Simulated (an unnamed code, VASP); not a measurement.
# Na2C: VASP beside the unnamed code

```
CELL_PARAMETERS angstrom
0.00000 2.73748 2.73748
2.73748 0.00000 2.73748
2.73748 2.73748 0.00000
ATOMIC_POSITIONS crystal
C 0.00000 0.00000 0.00000
Na 0.25000 0.25000 0.25000
Na 0.75000 0.75000 0.75000
```

Alike in both runs: task single point; functional PBE; k mesh 6 × 6 × 6; occupations methfessel-paxton of order 1, width 0.001 eV; no spin polarisation.

```csv
,VASP,unnamed code
version,VASP 6.6.1,unnamed code
potentials or method,"VASP PAW PBE potentials, release 64 (C, Na_pv), cutoff 600 eV",PAW plane waves
valence electrons in the cell,18,22
```

```tsv
	VASP	unnamed code	unnamed code less VASP
gap on the k mesh at the Fermi level (eV)	none	none	-
pressure (GPa)	20.6	20.4	-0.19
```

A gap of «none» marks a metal or a gap that the smearing closes. The functional is the same, so the differences come from potentials, cutoffs and numerics. VASP's potentials hold 18 valence electrons a cell and the unnamed code's 22, so a difference there can come from the potentials and not from the codes.

How long it took:

- unnamed code: 1 s of wall time on 1 thread of an Arm Neoverse V1, started by `dft run input.yaml --threads 1 --pin off --max-ram 2560MiB --backend cpu --events-out ev --progress --plain --runs-dir out`.

Each run was timed once on a host shared with other jobs, which can slow it. A run may also have computed things that aren't shown. The unnamed code was a development build.
